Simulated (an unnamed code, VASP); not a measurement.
**BiAs: VASP beside the unnamed code**

The input INCAR:

```
ALGO = Normal ; EDIFF = 1E-7
EDIFFG = -0.005 ; ENCUT = 600
GGA = PE ; IBRION = 2
ISIF = 3 ; ISMEAR = -1
LASPH = True ; LCHARG = False
LREAL = False ; LWAVE = False
NELM = 80 ; NSW = 100
PREC = Accurate ; SIGMA = 0.03
```

The input KPOINTS:

```
k-points
0
Gamma
  11 11 11
```

Contents of POSCAR:

```
BiAs
1.0
    0.0000000000      2.8077865456      2.8077865456
    2.8077865456      0.0000000000      2.8077865456
    2.8077865456      2.8077865456      0.0000000000
As Bi
1 1
Direct
    0.0000000000      0.0000000000      0.0000000000
    0.5000000000      0.5000000000      0.5000000000
```

Input for the unnamed code:

```yaml
crystal:
  lattice:
    - [0.0, 2.8077865456, 2.8077865456]
    - [2.8077865456, 0.0, 2.8077865456]
    - [2.8077865456, 2.8077865456, 0.0]
  atoms:
    - { symbol: As, position: [0.0, 0.0, 0.0] }
    - { symbol: Bi, position: [0.5, 0.5, 0.5] }
kpoints:
  mp_grid: { grid: [11, 11, 11] }
scf:
  occupations: { method: fermi_dirac, width: 0.03 }
hamiltonian:
  xc: pbe
  pseudopotentials: { kind: paw }
output:
  forces: true
  stress: true
relax:
  f_tol: 0.005
  max_steps: 80
  cell: {}
```

Alike in both runs: task relaxation of cell and atoms; functional PBE; k mesh 11 × 11 × 11; occupations fermi-dirac, width 0.03 eV; no spin polarisation.

|  | VASP | unnamed code |
| --- | --- | --- |
| version | VASP 6.6.1 | unnamed code |
| potentials or method | VASP PAW PBE potentials, release 64 (As, Bi_d) | PAW with the unnamed code's default frozen-core files, scalar-relativistic |
| plane-wave cutoff (eV) | 600 | 420 |
| valence electrons in the cell | 20 | 30 |

|  | VASP | unnamed code | unnamed code less VASP |
| --- | --- | --- | --- |
| relaxed volume (Å³/atom) | 27.45 | 27.45 | +0.002 |
| relaxed cell length with the largest relative difference (Å) | 4.266 | 4.266 | +0.0001 |

VASP's potentials hold 20 valence electrons a cell and the unnamed code's 30, so a difference there can come from the potentials and not from the codes.

Neither program's run includes spin-orbit coupling. Noted on VASP's run: the volume moved by over 15 %.
